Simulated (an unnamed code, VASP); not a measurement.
# One calculation of Li2O, two programs

```
Li O
1.0
     0.00000    2.01753    3.02630
     2.01753    0.00000    3.02630
     2.01753    2.01753    0.00000
Li O
2 1
Cartesian
  1.0088 1.0088 1.5132
  3.0263 3.0263 4.5395
  0.0000 0.0000 0.0000
```

Alike in both runs: task single point; functional PBE; k mesh 10 × 10 × 10; occupations gaussian, width 0.05 eV; no spin polarisation.

```csv
,VASP,unnamed code
version,VASP 6.6.1,unnamed code
potentials or method,"VASP PAW PBE potentials, release 64 (Li_sv, O)","scalar-relativistic, plane waves, PAW"
plane-wave cutoff (eV),750,420
valence electrons in the cell,12,12
```

The unnamed code gave:

| Quantity | Value |
| --- | --- |
| gap on the k mesh at the Fermi level (eV) | 2.99 |
| least direct gap on the mesh (eV) | 3.98 |
| pressure (GPa) | 1.5 |
| traceless stress, the component that is largest in VASP (GPa) | -68.73 |

Q: Estimate VASP's values.

A: gap on the k mesh at the Fermi level (eV): 2.98; least direct gap on the mesh (eV): 3.98; pressure (GPa): 1.1; traceless stress, the component that is largest in VASP (GPa): -68.77.

With one functional, cell and mesh, what is left measures potentials, basis and numerics.

Cost of the runs:

- unnamed code: 2.5 s of wall time on 1 thread of an Arm Neoverse N1, started by `dft run input.yaml --threads 1 --pin off --max-ram 2560MiB --backend cpu --events-out ev --progress --plain --runs-dir out`.

Each time is that of a single run on a host shared with other jobs, which can slow it. A time includes anything else that the run computed. The unnamed code was a development build. These times show the scale of the cost.
